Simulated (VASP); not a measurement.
Wanted: the native input for a VASP 6.6.1 run.

* Task: single point
* Functional: PBE
* Dispersion: D4
* Potentials or basis: VASP PAW PBE potentials, release 64 (Te, Pt)
* Cutoff: 400 eV
* k mesh: 12 × 12 × 1
* Occupations: gaussian, width 0.04 eV
* Spin: no spin polarisation
* Dipole correction: yes
* Further INCAR settings: ALGO = Normal; EDIFF = 1e-06; NBANDS = 18; NELMDL = -8

The structure of Te2Pt lies in POSCAR:

```
Te2Pt
1.0
    4.0139394087      0.0000000000      0.0000000000
   -2.0069697043      3.4761734972      0.0000000000
    0.0000000000      0.0000000000     22.6300000000
Te Pt
2 1
Direct
    0.3333333333      0.6666666667      0.3185402200
    0.6666666667      0.3333333333      0.4408784818
    0.0000000000      0.0000000000      0.3798426614
```

One way to write it, as run:

INCAR

```
SYSTEM = Te2Pt
ALGO     = Normal         ! electronic algorithm
DIPOL    = 0.5 0.5 0.380
EDIFF    = 1E-6           ! SCF threshold, eV
ENCUT    = 400            ! plane-wave cutoff, eV
GGA      = PE             ! functional
GGA_COMPAT= .FALSE.      
IDIPOL   = 3            
ISIF     = 2              ! what is computed and relaxed
ISMEAR   = 0              ! smearing method
IVDW     = 13             ! dispersion correction
LASPH    = .TRUE.         ! aspherical terms in the spheres
LCHARG   = .FALSE.        ! write CHGCAR
LDIPOL   = .TRUE.       
LREAL    = .FALSE.        ! projectors in reciprocal space
LWAVE    = .FALSE.        ! write WAVECAR
NBANDS   = 18             ! bands
NELM     = 120            ! most SCF steps
NELMDL   = -8           
PREC     = Accurate       ! precision mode
SIGMA    = 0.04           ! smearing width, eV
```

KPOINTS

```
k-points
0
G
  12 12 1
  0 0 0
```

Potentials or basis: VASP PAW PBE potentials, release 64 (Te, Pt).

Run with:

```console
$ cat potpaw_PBE.64/Te/POTCAR potpaw_PBE.64/Pt/POTCAR > POTCAR
$ mpirun -np 1 vasp_std > vasp.out
```

It gave:

* Largest force: 0.047 eV/Å
* Band gap on the k mesh: 0.79 eV (least direct gap 1.18 eV)
* Dispersion energy per atom: -0.390 eV

Caveat: spin-orbit coupling is left out, which moves the levels of the heavy elements.

It took 4.8 min on 1 thread of Intel(R) Xeon(R) Processor (Emerald Rapids), with other jobs on the host, peak memory 0.37 GiB.
